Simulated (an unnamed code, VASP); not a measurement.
One calculation of KI, two programs

```
CELL_PARAMETERS angstrom
2.44984 -4.24281 0.00000
2.44984 4.24281 0.00000
0.00000 0.00000 8.59082
ATOMIC_POSITIONS crystal
K 0.50000 0.50000 0.50000
K 0.50000 0.50000 0.00000
I 0.83340 0.16660 0.25000
I 0.16660 0.83340 0.75000
```

Alike in both runs: task single point; functional r2SCAN; k mesh 6 × 6 × 4; no spin polarisation.

```csv
,VASP,unnamed code
version,VASP 6.6.1,unnamed code
potentials or method,"VASP PAW PBE potentials, release 64 (K_sv, I)","plane waves, PAW"
plane-wave cutoff (eV),520,500
occupations,"gaussian, width 0.01 eV",fixed
valence electrons in the cell,32,52
```

```tsv
	VASP	unnamed code	unnamed code less VASP
gap on the k mesh at the Fermi level (eV)	4.49	4.50	+0.003
pressure (GPa)	0.0	0.0	+0.01
```

VASP's potentials were made for PBE, not for r2SCAN. VASP's potentials hold 32 valence electrons a cell and the unnamed code's 52, so a difference there can come from the potentials and not from the codes.

Spin-orbit coupling is off throughout.

Time and hardware:

- unnamed code: 6.7 s of wall time on 2 threads of an Intel Xeon 6975P-C (Granite Rapids), started by `dft run input.yaml --threads 2 --pin off --max-ram 2764MiB --backend cpu --events-out ev --progress --plain --runs-dir out`.

Each time is that of a single run on a host shared with other jobs, which can slow it. A time includes anything else that the run computed. The unnamed code was a development build.
